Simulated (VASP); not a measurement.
# BP: single point with HSE06

Crystal: BP.

```
CELL_PARAMETERS angstrom
0.00000 2.33637 2.33637
2.33637 0.00000 2.33637
2.33637 2.33637 0.00000
ATOMIC_POSITIONS crystal
B 0.00000 0.00000 0.00000
P 0.25000 0.25000 0.25000
```

This cell differs from its parent crystal: strain +3.0%.

```yaml
Program: VASP 6.6.1
Task: single point
Functional: HSE06
Potentials_or_basis: VASP PAW PBE potentials, release 64 (B, P)
Cutoff: 520 eV
k_mesh: 6 × 6 × 6
Occupations: gaussian, width 0.01 eV
Spin: no spin polarisation
Dipole_correction: no
Grid_for_exact_exchange_PRECFOCK: Normal
Further_INCAR_settings: ALGO = Normal; EDIFF = 1e-06; NBANDS = 11
Share_of_exact_exchange: 0.25
Screening_parameter: 0.2079 1/Å
```

```
Pressure               : -14.5 GPa
Band gap on the k mesh : 2.20 eV (least direct gap 4.21 eV)
```

Levels at points of the mesh, in eV from the valence-band top:
```tsv
k point	band 2	band 3	band 4	band 5	band 6	band 7
(0.00, 0.00, 0.00)	0.00	0.00	0.00	4.21	4.21	4.21
(0.50, 0.00, 0.00)	-9.33	-1.81	-1.81	4.19	5.66	5.66
(0.50, 0.50, 0.00)	-9.09	-4.18	-4.18	2.22	2.49	12.98
```

Wall time 14 min on 1 thread of Intel(R) Xeon(R) Platinum 8175M CPU @ 2.50GHz (Skylake/Cascade Lake), on a shared host, peak memory 0.25 GiB.

Caveat: the cell differs from its parent crystal (strain +3.0%); the cell stands under tension; the PAW data sets were made with another functional, which shifts forces and pressure a little. A k mesh can miss the band edges.
